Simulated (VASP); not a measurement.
# Li (Pm-3m) in VASP: single point with LDA

Aim: the single point of Li with LDA.

All numbers are computed with VASP 6.6.1; they aren't measurements. Logs are shortened: lines on timing, memory, paths and dates and some standing lists are left out, and cuts for length are marked.

### 1 The cell of the first run

Symmetry: Pm-3m, No. 221, cubic system. The conventional cell has a = 3.996 Å, b = 3.996 Å, c = 3.996 Å, α = 90.00°, β = 90.00°, γ = 90.00°. Li (site symmetry m-3m) has 6 Li at 4.00 Å within 5.2 Å.

This isn't the form of Li at room conditions, which is bcc.

### 2 Single point, LDA

INCAR reads:

```
SYSTEM = Li
PREC = Accurate
ENCUT = 750
EDIFF = 1E-6
ISMEAR = -1
SIGMA = 0.1
LREAL = .False.
LASPH = .True.
NELM = 120
ALGO = Normal
ISIF = 2
LWAVE = .False.
LCHARG = .False.
NBANDS = 8
GGA_COMPAT = .False.
```

KPOINTS reads:

```
Automatic mesh
0
Gamma
  6 6 6
  0 0 0
```

POSCAR reads:

```
Li
1.0
    3.9958370000      0.0000000000      0.0000000000
    0.0000000000      3.9958370000      0.0000000000
    0.0000000000      0.0000000000      3.9958370000
Li
1
Direct
    0.0000000000      0.0000000000      0.0000000000
```

Potentials or basis: VASP PAW LDA potentials, release 64 (Li_sv).

Launch:

```sh
$ cat potpaw_LDA.64/Li_sv/POTCAR > POTCAR
$ mpirun -np 1 vasp_std > vasp.out
```

OUTCAR:

```text
SYSTEM = Li
   PREC = Accurate
   ENCUT = 750
   EDIFF = 1E-6
   ISMEAR = -1
   LREAL = .False.
   LASPH = .True.
   NELM = 120
   ISIF = 2

 ion  position               nearest neighbor table
   1  0.000  0.000  0.000-

  LATTYP: Found a simple cubic cell.
 ALAT       =     3.9958370000

  Lattice vectors:

 A1 = (   3.9958370000,   0.0000000000,   0.0000000000)
 A2 = (   0.0000000000,   3.9958370000,   0.0000000000)
 A3 = (   0.0000000000,   0.0000000000,   3.9958370000)

Analysis of symmetry for initial positions (statically):
=====================================================================
 Subroutine PRICEL returns:
 Original cell was already a primitive cell.

 Routine SETGRP: Setting up the symmetry group for a
 simple cubic supercell.

 Subroutine GETGRP returns: Found 48 space group operations
 (whereof 48 operations were pure point group operations)
 out of a pool of 48 trial point group operations.

The static configuration has the point symmetry O_h .

Analysis of symmetry for dynamics (positions and initial velocities):
=====================================================================
 Subroutine PRICEL returns:
 Original cell was already a primitive cell.

 Routine SETGRP: Setting up the symmetry group for a
 simple cubic supercell.

 Subroutine GETGRP returns: Found 48 space group operations
 (whereof 48 operations were pure point group operations)
 out of a pool of 48 trial point group operations.

The dynamic configuration has the point symmetry O_h .

 Subroutine INISYM returns: Found 48 space group operations
 (whereof 48 operations are pure point group operations),
 and found     1 'primitive' translations

----------------------------------------------------------------------------------------

                                     Primitive cell

  volume of cell :      63.8004

  direct lattice vectors                    reciprocal lattice vectors
     3.995837000  0.000000000  0.000000000     0.250260459  0.000000000  0.000000000
     0.000000000  3.995837000  0.000000000     0.000000000  0.250260459  0.000000000
     0.000000000  0.000000000  3.995837000     0.000000000  0.000000000  0.250260459

  length of vectors
     3.995837000  3.995837000  3.995837000     0.250260459  0.250260459  0.250260459

  position of ions in fractional coordinates (direct lattice)
     0.000000000  0.000000000  0.000000000

  ion indices of the primitive-cell ions
   primitive index   ion index
[... 68 lines left out ...]
   EDIFF  = 0.1E-05   stopping-criterion for ELM
   LREAL  =      F    real-space projection
   EDIFFG = 0.1E-04   stopping-criterion for IOM
   NSW    =      0    number of steps for IOM
   IBRION =     -1    ionic relax: 0-MD 1-quasi-New 2-CG
   NFREE  =      0    steps in history (QN), initial steepest desc. (CG)
   ISIF   =      2    stress and relaxation
   ISYM   =      2    0-nonsym 1-usesym 2-fastsym
   POTIM  = 0.5000    time-step for ionic-motion
   TEBEG  =    0.0;   TEEND  =   0.0 temperature during run
   PSTRESS=    0.0 pullay stress
   NELECT =       3.0000    total number of electrons
   NUPDOWN=      -1.0000    fix difference up-down
   EMIN   =  10.00;   EMAX   =-10.00  energy-range for DOS
   EFERMI =   0.00;   METHOD = LEGACY
   ISMEAR =    -1;   SIGMA  =   0.10  broadening in eV -4-tet -1-fermi 0-gaus
   EFERMI_NEDOS =   21; number of points for ismear=-14 and -15
   IALGO  =     38    algorithm
   IMIX   =      4    mixing-type and parameters
     AMIX     =   0.40;   BMIX     =  1.00
     AMIX_MAG =   1.60;   BMIX_MAG =  1.00
  volume/ion in A,a.u.               =      63.80       430.55
  Fermi-wavevector in a.u.,A,eV,Ry     =   0.590891  1.116622  4.750506  0.349152
  Thomas-Fermi vector in A             =   1.639108
   LORBIT       =      0    0 simple, 1 ext, 2 COOP (PROOUT), +10 PAW based schemes
   GGA     = CA    functional components
   LHFCALC =     F    Hartree Fock is set to
   AEXX    =    0.0000 exact exchange contribution
   IVDW    =     0    specifies the selected vdW correction
   LEPSILON=     F    determine dielectric tensor
   LRPA    =     F    only Hartree local field effects (RPA)
 non-spin polarized calculation
  energy-cutoff  :      750.00
  volume of cell :       63.80
 maximum number of plane-waves:      3016
 NGX is ok and might be reduce to    36
   NGX = 17   NGY = 17   NGZ = 17

 number of electron       2.9999995 magnetization

 Free energy of the ion-electron system (eV)
  ---------------------------------------------------
  ext. energy  EPLUGINS =         0.00000000
  ---------------------------------------------------
  free energy    TOTEN  =        -1.24239196 eV

  energy without entropy =       -1.21192990  energy(sigma->0) =       -1.22716093

 E-fermi :  -1.4040     XC(G=0):  -4.7789

 val. band max:       -1.6211154584   @ k =   0.3333   0.3333   0.0000
 cond. band min:      -1.3971776415   @ k =   0.5000   0.0000   0.0000
 fundamental gap:      0.2239378169
 Fermi energy:        -1.4040030085

 k-point     1 :       0.0000    0.0000    0.0000
  band No.  band energies     occupation
      1     -49.1183      2.00000
      2      -3.4539      2.00000
      3       3.9050      0.00000
      4       3.9050      0.00000
      5       3.9050      0.00000
      6       5.6760      0.00000
      7       5.6760      0.00000
      8       7.1193      0.00000
[... 199 lines left out ...]
 k-point    20 :       0.5000    0.5000    0.5000
  band No.  band energies     occupation
      1     -49.1178      2.00000
      2       1.5185      0.00000
      3       1.5185      0.00000
      4       1.5185      0.00000
      5       3.6043      0.00000
      6       3.9147      0.00000
      7       3.9147      0.00000
      8       3.9147      0.00000

------------------------ aborting loop because EDIFF is reached ----------------------------------------

  FORCE on cell =-STRESS in cart. coord.  units (eV):
  Direction    XX          YY          ZZ          XY          YZ          ZX
  --------------------------------------------------------------------------------------
  -------------------------------------------------------------------------------------
  Total       -0.8347807     -0.8347807     -0.8347807     -0.0000000     -0.0000000      0.0000000
  in kB      -20.9633010    -20.9633010    -20.9633010     -0.0000000     -0.0000000      0.0000000
  external PRESSURE =     -20.9633010 kB  Pullay stress =       0.0000000 kB

 VOLUME and BASIS-vectors are now :
 -----------------------------------------------------------------------------
  energy-cutoff  :      750.00
  volume of cell :       63.80
      direct lattice vectors                 reciprocal lattice vectors
     3.995837000  0.000000000  0.000000000     0.250260459  0.000000000  0.000000000
     0.000000000  3.995837000  0.000000000     0.000000000  0.250260459  0.000000000
     0.000000000  0.000000000  3.995837000     0.000000000  0.000000000  0.250260459

 POSITION                                       TOTAL-FORCE (eV/Angst)
 -----------------------------------------------------------------------------------
      0.00000      0.00000      0.00000         0.000000      0.000000      0.000000
 -----------------------------------------------------------------------------------
    total drift:                                0.000000     -0.000000     -0.000000

  FREE ENERGIE OF THE ION-ELECTRON SYSTEM (eV)
  ---------------------------------------------------
  free  energy   TOTEN  =        -1.2423919566 eV

  energy  without entropy=       -1.2119298957  energy(sigma->0) =       -1.22716093
```

stdout:

```text
POSCAR found type information on POSCAR Li
 POSCAR found :  1 types and       1 ions
 scaLAPACK will be used
 LDA part: xc-table for (Slater(with rela. corr.)+CA(PZ))
 , standard interpolation
 POSCAR, INCAR and KPOINTS ok, starting setup
 FFT: planning ... GRIDC
 FFT: planning ... GRID_SOFT
 FFT: planning ... GRID
 WAVECAR not read
 entering main loop
```

It took 5.3 s on 1 thread of Intel Xeon 6975P-C (Granite Rapids), shared host; peak memory 0.16 GiB.

Results:

* Free energy: -1.2424 eV
* Pressure: -2.1 GPa
* Band gap on the k mesh: zero (an odd number of electrons rules out a gap without spin polarisation)

Levels at points of the mesh, in eV from the Fermi level:
| k point | band 1 | band 2 | band 3 | band 4 | band 5 |
| --- | --- | --- | --- | --- | --- |
| (0.00, 0.00, 0.00) | -47.71 | -2.05 | 5.31 | 5.31 | 5.31 |
| (0.50, 0.00, 0.00) | -47.71 | 0.01 | 0.04 | 6.35 | 6.35 |
| (0.50, 0.50, 0.00) | -47.71 | 1.56 | 1.56 | 2.30 | 3.38 |
| (0.50, 0.50, 0.50) | -47.71 | 2.92 | 2.92 | 2.92 | 5.01 |

The gap in the log of VASP goes by the Fermi energy; the results here count the filled bands.